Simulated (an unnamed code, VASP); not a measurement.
This is a calculation of FeO for VASP 6.6.1.

INCAR

```
PREC     = Accurate       # precision mode
ENCUT    = 700            # plane-wave cutoff, eV
EDIFF    = 1E-6           # SCF threshold, eV
ISMEAR   = -1             # smearing method
SIGMA    = 0.05           # smearing width, eV
LREAL    = False          # projectors in reciprocal space
LASPH    = True           # aspherical terms in the spheres
NELM     = 200            # most SCF steps
ALGO     = Normal         # electronic algorithm
ISIF     = 2              # what is computed and relaxed
LWAVE    = False          # write WAVECAR
LCHARG   = True           # write CHGCAR
ISPIN    = 2              # spin polarisation
MAGMOM   = 3 0            # initial moments
LORBIT   = 11             # projections on sites
LMAXMIX  = 4              # l up to which the mixer works
GGA      = PS             # functional
IVDW     = 13             # dispersion correction
LELF     = True           # ELF
LVHAR    = True         
NBANDS   = 22             # bands
GGA_COMPAT= False
```

The input KPOINTS:

```
Automatic mesh
0
Gamma
  11 11 11
```

POSCAR

```
FeO
1.0
    0.0000000000      2.1262694020      2.1262694020
    2.1262694020      0.0000000000      2.1262694020
    2.1262694020      2.1262694020      0.0000000000
Fe O
1 1
Direct
    0.0000000000      0.0000000000      0.0000000000
    0.5000000000      0.5000000000      0.5000000000
```

Potentials or basis: VASP PAW PBE potentials, release 64 (Fe_sv, O).

Command:

```sh
$ cat potpaw_PBE.64/Fe_sv/POTCAR potpaw_PBE.64/O/POTCAR > POTCAR
$ mpirun -np 1 vasp_std > vasp.out
```

**Question.** Translate it to the unnamed code. Potentials there: unnamed-code PAW.

**Answer.** As run (the cutoff follows the program's own potentials):

File input.yaml:

```yaml
crystal:
  lattice:
    - [0.0, 2.126269402, 2.126269402]
    - [2.126269402, 0.0, 2.126269402]
    - [2.126269402, 2.126269402, 0.0]
  atoms:
    - { symbol: Fe, position: [0.0, 0.0, 0.0], spin: 3.0 }
    - { symbol: O, position: [0.5, 0.5, 0.5] }
hamiltonian:
  xc: pbesol
  pseudopotentials: { kind: paw }
  dispersion: d4
magnetization:
  spin_polarized: true
kpoints:
  mp_grid: { grid: [11, 11, 11] }
scf:
  occupations: { method: fermi_dirac, width: 0.05 }
output:
  forces: true
  stress: true
  eigenvalues: true
```

Potentials or basis: unnamed-code PAW.

Run with:

```sh
$ dft run input.yaml --threads 2 --pin off --max-ram 5120MiB --backend cpu --events-out ev --progress --plain --runs-dir out
```

Both were run:

|  | VASP | unnamed code | unnamed code less VASP |
| --- | --- | --- | --- |
| gap on the k mesh at the Fermi level (eV) | none | none | - |
| pressure (GPa) | -3.9 | -2.9 | +1.06 |
| net moment per atom (μB) | 2.00 | 2.00 | 0.000 |
| size of the moment on the site where the two differ most (μB) | 3.46 | 3.42 | -0.043 |

VASP's potentials were made for PBE, not for PBEsol. Site moments also hang on the region over which each program counts them. A gap of «none» marks a metal or a gap that the smearing closes.

Cost of the runs:

|  | VASP | unnamed code |
| --- | --- | --- |
| wall time | not given | 1.9 s |
| run on | 1 core | 2 threads |
| processor | Intel Xeon 6975P-C (Granite Rapids) | Arm Neoverse V2 |
| launch command | `mpirun -np 1 vasp_std > vasp.out` | `dft run input.yaml --threads 2 --pin off --max-ram 5120MiB --backend cpu --events-out ev --progress --plain --runs-dir out` |

Each time is that of a single run on a shared host, so it is rough. A time includes anything else that the run computed. The unnamed code was a development build. These times show the scale of the cost.
